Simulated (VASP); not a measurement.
A run of VASP 6.6.1 is set up as follows.

Contents of INCAR:

```
ALGO = Normal
EDIFF = 1E-6
ENCUT = 520
ISIF = 2
ISMEAR = 0
LASPH = T
LCHARG = F
LREAL = F
LWAVE = F
NBANDS = 11
NELM = 80
PREC = Accurate
SIGMA = 0.15
```

File KPOINTS:

```
k-points
0
Gamma
  24 24 24
```

POSCAR

```
Ni
1.0
    0.0000000000      1.6772043451      1.6772043451
    1.6772043451      0.0000000000      1.6772043451
    1.6772043451      1.6772043451      0.0000000000
Ni
1
Direct
    0.0000000000      0.0000000000      0.0000000000
```

Potentials or basis: VASP PAW LDA potentials, release 64 (Ni).

The run is started by

```bash
$ cat potpaw_LDA.64/Ni/POTCAR > POTCAR
$ mpirun -np 1 vasp_std > vasp.out
```

What does it give for the pressure?

16.8 GPa.

Estimate the band gap on the k mesh.

zero (bands 5 and 6 overlap by 1.19 eV).

Caveat: the cell stands under pressure; the run has no spin polarisation. Spin polarisation is off, so any magnetic state and its effect on volume and gap are missing.

Timing: the LDA single point behind this took 48 s on one MPI rank of Intel Xeon Platinum 8259CL (Skylake/Cascade Lake). The host was shared with other jobs, which can slow a run.
